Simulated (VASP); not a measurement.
# MnHg (Pm-3m) in VASP: single point with PBE

Aim: the single point of MnHg with PBE.

Everything below comes from runs of VASP 6.6.1. Logs are shortened: lines on timing, memory, paths and dates and some standing lists are left out, and cuts for length are marked.

## (1) The cell of the first run

It takes space group Pm-3m (No. 221, cubic). Conventional cell: a = 3.315 Å, b = 3.315 Å, c = 3.315 Å, α = 90.00°, β = 90.00°, γ = 90.00°. Within 3.8 Å of Mn (site symmetry m-3m) lie 8 Hg at 2.87 Å and 6 Mn at 3.31 to 3.32 Å. Hg (site symmetry m-3m) has 8 Mn at 2.87 Å and 6 Hg at 3.31 Å within 3.8 Å.

## (2) Single point, PBE, collinear spin, ferromagnetic start

INCAR

```
SYSTEM = MnHg
ALGO = Normal ; EDIFF = 1E-6
ENCUT = 500 ; GGA = PE
GGA_COMPAT = .False. ; ISIF = 2
ISMEAR = 0 ; ISPIN = 2
LASPH = .True. ; LCHARG = .False.
LMAXMIX = 4 ; LORBIT = 11
LREAL = .False. ; LWAVE = .False.
MAGMOM = 4 0 ; NBANDS = 24
NELM = 200 ; PREC = Accurate
SIGMA = 0.05
```

KPOINTS

```
k-points
0
Gamma
  12 12 12
  0 0 0
```

POSCAR

```
MnHg
1.0
    3.3150000000      0.0000000000      0.0000000000
    0.0000000000      3.3150000000      0.0000000000
    0.0000000000      0.0000000000      3.3150000000
Mn Hg
1 1
Direct
    0.5000000000      0.5000000000      0.5000000000
    0.0000000000      0.0000000000      0.0000000000
```

Potentials or basis: VASP PAW PBE potentials, release 64 (Mn_pv, Hg).

On the command line:

```console
cat potpaw_PBE.64/Mn_pv/POTCAR potpaw_PBE.64/Hg/POTCAR > POTCAR
mpirun -np 1 vasp_std > vasp.out
```

OUTCAR:

```text
SYSTEM = MnHg
   EDIFF = 1E-6
   ENCUT = 500
   GGA = PE
   ISIF = 2
   ISMEAR = 0
   ISPIN = 2
   LASPH = .True.
   LORBIT = 11
   LREAL = .False.
   NELM = 200
   PREC = Accurate

 ion  position               nearest neighbor table
   1  0.500  0.500  0.500-   2 2.87   2 2.87   2 2.87   2 2.87   2 2.87   2 2.87   2 2.87   2 2.87

   2  0.000  0.000  0.000-   1 2.87   1 2.87   1 2.87   1 2.87   1 2.87   1 2.87   1 2.87   1 2.87

  LATTYP: Found a simple cubic cell.
 ALAT       =     3.3150000000

  Lattice vectors:

 A1 = (   3.3150000000,   0.0000000000,   0.0000000000)
 A2 = (   0.0000000000,   3.3150000000,   0.0000000000)
 A3 = (   0.0000000000,   0.0000000000,   3.3150000000)

Analysis of symmetry for initial positions (statically):
=====================================================================
 Subroutine PRICEL returns:
 Original cell was already a primitive cell.

 Routine SETGRP: Setting up the symmetry group for a
 simple cubic supercell.

 Subroutine GETGRP returns: Found 48 space group operations
 (whereof 48 operations were pure point group operations)
 out of a pool of 48 trial point group operations.

The static configuration has the point symmetry O_h .

Analysis of symmetry for dynamics (positions and initial velocities):
=====================================================================
 Subroutine PRICEL returns:
 Original cell was already a primitive cell.

 Routine SETGRP: Setting up the symmetry group for a
 simple cubic supercell.

 Subroutine GETGRP returns: Found 48 space group operations
 (whereof 48 operations were pure point group operations)
 out of a pool of 48 trial point group operations.

The dynamic configuration has the point symmetry O_h .

Analysis of structural, dynamic, and magnetic symmetry:
=====================================================================
 Subroutine PRICEL returns:
 Original cell was already a primitive cell.

 Routine SETGRP: Setting up the symmetry group for a
 simple cubic supercell.

 Subroutine GETGRP returns: Found 48 space group operations
 (whereof 48 operations were pure point group operations)
 out of a pool of 48 trial point group operations.

The overall configuration has the point symmetry O_h .

 Subroutine INISYM returns: Found 48 space group operations
 (whereof 48 operations are pure point group operations),
 and found     1 'primitive' translations

----------------------------------------------------------------------------------------

                                     Primitive cell

  volume of cell :      36.4293

  direct lattice vectors                    reciprocal lattice vectors
     3.315000000  0.000000000  0.000000000     0.301659125  0.000000000  0.000000000
     0.000000000  3.315000000  0.000000000     0.000000000  0.301659125  0.000000000
     0.000000000  0.000000000  3.315000000     0.000000000  0.000000000  0.301659125

  length of vectors
     3.315000000  3.315000000  3.315000000     0.301659125  0.301659125  0.301659125

  position of ions in fractional coordinates (direct lattice)
     0.500000000  0.500000000  0.500000000
     0.000000000  0.000000000  0.000000000

  ion indices of the primitive-cell ions
   primitive index   ion index
                 1           1
                 2           2

----------------------------------------------------------------------------------------

 KPOINTS: k-points

Automatic generation of k-mesh.
 Grid dimensions read from file:
 generate k-points for:   12   12   12

 Generating k-lattice:

  Cartesian coordinates                     Fractional coordinates (reciprocal lattice)
     0.025138260  0.000000000  0.000000000     0.083333333  0.000000000  0.000000000
     0.000000000  0.025138260  0.000000000     0.000000000  0.083333333  0.000000000
     0.000000000  0.000000000  0.025138260     0.000000000  0.000000000  0.083333333

  Length of vectors
     0.025138260  0.025138260  0.025138260

  Shift w.r.t. Gamma in fractional coordinates (k-lattice)
     0.000000000  0.000000000  0.000000000

 Subroutine IBZKPT returns following result:
 ===========================================

 Found     84 irreducible k-points:

 Following reciprocal coordinates:
            Coordinates               Weight
  0.000000  0.000000  0.000000      1.000000
  0.083333  0.000000  0.000000      6.000000
  0.166667  0.000000  0.000000      6.000000
  0.250000  0.000000  0.000000      6.000000
  0.333333  0.000000  0.000000      6.000000
  0.416667  0.000000  0.000000      6.000000
[... 16 lines left out ...]
  0.333333  0.333333  0.000000     12.000000
  0.416667  0.333333  0.000000     24.000000
 [... further k-points ...]
   k-points           NKPTS =     84   k-points in BZ     NKDIM =     84   number of bands    NBANDS=     24
   number of dos      NEDOS =    301   number of ions     NIONS =      2
   total plane-waves  NPLWV =  13824
   dimension x,y,z NGX =    24 NGY =   24 NGZ =   24
   dimension x,y,z NGXF=    48 NGYF=   48 NGZF=   48
   ions per type =               1   1
   NGX,Y,Z   is equivalent  to a cutoff of  12.04, 12.04, 12.04 a.u.
   NGXF,Y,Z  is equivalent  to a cutoff of  24.07, 24.07, 24.07 a.u.
 SYSTEM =  MnHg
   PREC   = accura    normal or accurate (medium, high low for compatibility)
   ISTART =      0    job   : 0-new  1-cont  2-samecut
   ICHARG =      2    charge: 1-file 2-atom 10-const
   ISPIN  =      2    spin polarized calculation?
   LNONCOLLINEAR =      F non collinear calculations
   LSORBIT =      F    spin-orbit coupling
   LASPH  =      T    aspherical Exc in radial PAW
   ENCUT  =  500.0 eV  36.75 Ry    6.06 a.u.   6.04  6.04  6.04*2*pi/ulx,y,z
   NELM   =    200;   NELMIN=  2; NELMDL= -5     # of ELM steps
   EDIFF  = 0.1E-05   stopping-criterion for ELM
   LREAL  =      F    real-space projection
   EDIFFG = 0.1E-04   stopping-criterion for IOM
   NSW    =      0    number of steps for IOM
   IBRION =     -1    ionic relax: 0-MD 1-quasi-New 2-CG
   NFREE  =      0    steps in history (QN), initial steepest desc. (CG)
   ISIF   =      2    stress and relaxation
   ISYM   =      2    0-nonsym 1-usesym 2-fastsym
   POTIM  = 0.5000    time-step for ionic-motion
   TEBEG  =    0.0;   TEEND  =   0.0 temperature during run
   PSTRESS=    0.0 pullay stress
   NELECT =      25.0000    total number of electrons
   NUPDOWN=      -1.0000    fix difference up-down
   EMIN   =  10.00;   EMAX   =-10.00  energy-range for DOS
   EFERMI =   0.00;   METHOD = LEGACY
   ISMEAR =     0;   SIGMA  =   0.05  broadening in eV -4-tet -1-fermi 0-gaus
   EFERMI_NEDOS =   21; number of points for ismear=-14 and -15
   IALGO  =     38    algorithm
   IMIX   =      4    mixing-type and parameters
     AMIX     =   0.40;   BMIX     =  1.00
     AMIX_MAG =   1.60;   BMIX_MAG =  1.00
  volume/ion in A,a.u.               =      18.21       122.92
  Fermi-wavevector in a.u.,A,eV,Ry     =   1.444014  2.728790 28.370534  2.085175
  Thomas-Fermi vector in A             =   2.562356
   LORBIT       =     11    0 simple, 1 ext, 2 COOP (PROOUT), +10 PAW based schemes
   GGA     = PE    functional components
   LHFCALC =     F    Hartree Fock is set to
   AEXX    =    0.0000 exact exchange contribution
   IVDW    =     0    specifies the selected vdW correction
   LEPSILON=     F    determine dielectric tensor
   LRPA    =     F    only Hartree local field effects (RPA)
 spin polarized calculation
 Gauss-broadening in eV      SIGMA  =   0.05
  energy-cutoff  :      500.00
  volume of cell :       36.43
 maximum number of plane-waves:       952
   NGX = 13   NGY = 13   NGZ = 13

 number of electron      24.9999961 magnetization       3.9396698

 Free energy of the ion-electron system (eV)
  ---------------------------------------------------
  ext. energy  EPLUGINS =         0.00000000
  ---------------------------------------------------
  free energy    TOTEN  =        -8.49449872 eV

  energy without entropy =       -8.49328010  energy(sigma->0) =       -8.49388941

 E-fermi :   5.5602     XC(G=0): -11.6822

 val. band max:        5.5602169192   @ k =   0.4167   0.2500   0.0000
 cond. band min:       5.5793528276   @ k =   0.5000   0.2500   0.0833
 fundamental gap:      0.0191359083
 Fermi energy:         5.5602277276

 spin component 1

 k-point     1 :       0.0000    0.0000    0.0000
  band No.  band energies     occupation
      1     -44.6688      1.00000
      2     -44.6688      1.00000
      3     -44.6688      1.00000
      4      -4.1201      1.00000
      5      -2.7260      1.00000
      6      -2.7260      1.00000
[... 16 lines left out ...]
     23      22.5700      0.00000
     24      26.3155      0.00000

 k-point     2 :       0.0833    0.0000    0.0000
  band No.  band energies     occupation
      1     -44.6699      1.00000
      2     -44.6687      1.00000
      3     -44.6687      1.00000
      4      -4.0114      1.00000
      5      -2.7074      1.00000
      6      -2.6750      1.00000
[... 16 lines left out ...]
     23      22.5535      0.00000
     24      24.8228      0.00000

 k-point     3 :       0.1667    0.0000    0.0000
  band No.  band energies     occupation
      1     -44.6729      1.00000
      2     -44.6686      1.00000
      3     -44.6686      1.00000
      4      -3.7037      1.00000
      5      -2.6557      1.00000
      6      -2.5151      1.00000
[... 16 lines left out ...]
     23      22.1586      0.00000
     24      22.8153      0.00000
[... 514 lines left out ...]
 k-point    23 :       0.3333    0.3333    0.0000
  band No.  band energies     occupation
      1     -44.6800      1.00000
      2     -44.6797      1.00000
      3     -44.6671      1.00000
      4      -2.6606      1.00000
      5      -2.5057      1.00000
      6      -1.9350      1.00000
[... 16 lines left out ...]
     23      23.0991      0.00000
     24      24.1638      0.00000

 k-point    24 :       0.4167    0.3333    0.0000
  band No.  band energies     occupation
      1     -44.6828      1.00000
      2     -44.6796      1.00000
      3     -44.6669      1.00000
      4      -2.7315      1.00000
      5      -2.5173      1.00000
      6      -1.9893      1.00000
[... 16 lines left out ...]
     23      23.3670      0.00000
     24      24.6964      0.00000

 [... further k-points ...]

 spin component 2

 k-point     1 :       0.0000    0.0000    0.0000
  band No.  band energies     occupation
      1     -40.5963      1.00000
      2     -40.5963      1.00000
      3     -40.5963      1.00000
      4      -3.8994      1.00000
      5      -2.7053      1.00000
      6      -2.7053      1.00000
[... 16 lines left out ...]
     23      22.5949      0.00000
     24      27.2957      0.00000

 k-point     2 :       0.0833    0.0000    0.0000
  band No.  band energies     occupation
      1     -40.5977      1.00000
      2     -40.5962      1.00000
      3     -40.5962      1.00000
      4      -3.7924      1.00000
      5      -2.6912      1.00000
      6      -2.6541      1.00000
[... 16 lines left out ...]
     23      22.6162      0.00000
     24      25.5158      0.00000

 k-point     3 :       0.1667    0.0000    0.0000
  band No.  band energies     occupation
      1     -40.6014      1.00000
      2     -40.5960      1.00000
      3     -40.5960      1.00000
      4      -3.4972      1.00000
      5      -2.6521      1.00000
      6      -2.4844      1.00000
[... 16 lines left out ...]
     23      22.4470      0.00000
     24      23.4692      0.00000
[... 514 lines left out ...]
 k-point    23 :       0.3333    0.3333    0.0000
  band No.  band energies     occupation
      1     -40.6102      1.00000
      2     -40.6097      1.00000
      3     -40.5940      1.00000
      4      -2.5687      1.00000
      5      -2.4676      1.00000
      6      -1.8475      1.00000
[... 16 lines left out ...]
     23      23.8066      0.00000
     24      24.5280      0.00000

 k-point    24 :       0.4167    0.3333    0.0000
  band No.  band energies     occupation
      1     -40.6136      1.00000
      2     -40.6096      1.00000
      3     -40.5937      1.00000
      4      -2.6124      1.00000
      5      -2.5025      1.00000
      6      -1.9095      1.00000
[... 16 lines left out ...]
     23      23.9893      0.00000
     24      25.2409      0.00000

 [... further k-points ...]
[... 5 lines left out ...]
  --------------------------------------------------------------------------------------
  -------------------------------------------------------------------------------------
  Total        0.2664781      0.2664781      0.2664781      0.0000000     -0.0000000      0.0000000
  in kB       11.7198342     11.7198342     11.7198342      0.0000000     -0.0000000      0.0000000
  external PRESSURE =      11.7198342 kB  Pullay stress =       0.0000000 kB

 VOLUME and BASIS-vectors are now :
 -----------------------------------------------------------------------------
  energy-cutoff  :      500.00
  volume of cell :       36.43
      direct lattice vectors                 reciprocal lattice vectors
     3.315000000  0.000000000  0.000000000     0.301659125  0.000000000  0.000000000
     0.000000000  3.315000000  0.000000000     0.000000000  0.301659125  0.000000000
     0.000000000  0.000000000  3.315000000     0.000000000  0.000000000  0.301659125

 POSITION                                       TOTAL-FORCE (eV/Angst)
 -----------------------------------------------------------------------------------
      1.65750      1.65750      1.65750         0.000000      0.000000      0.000000
      0.00000      0.00000      0.00000         0.000000      0.000000      0.000000
 -----------------------------------------------------------------------------------
    total drift:                                0.000000      0.000000     -0.000000

  FREE ENERGIE OF THE ION-ELECTRON SYSTEM (eV)
  ---------------------------------------------------
  free  energy   TOTEN  =        -8.4944987185 eV

  energy  without entropy=       -8.4932800954  energy(sigma->0) =       -8.49388941

 total charge

# of ion       s       p       d       tot
------------------------------------------
    1        0.253   6.174   4.973  11.400
    2        0.817   0.520   9.255  10.591
--------------------------------------------------
tot          1.070   6.694  14.228  21.991

 magnetization (x)

# of ion       s       p       d       tot
------------------------------------------
    1        0.030   0.016   3.802   3.848
    2       -0.042  -0.062   0.049  -0.054
--------------------------------------------------
tot         -0.012  -0.046   3.852   3.794
```

It took 79 s on 1 thread of Intel Xeon (Emerald Rapids), shared host; peak memory 0.23 GiB.

Results:

| Item | Value |
| --- | --- |
| Free energy | -8.4945 eV |
| Pressure | 1.2 GPa |
| Net moment | 3.94 μB per cell |
| Site moments | Mn +3.85; Hg -0.05 μB |
| Valence electrons inside the program's atomic spheres | Mn 11.40; Hg 10.59 |

Caveat: spin-orbit coupling is left out, which moves the levels of the heavy elements.
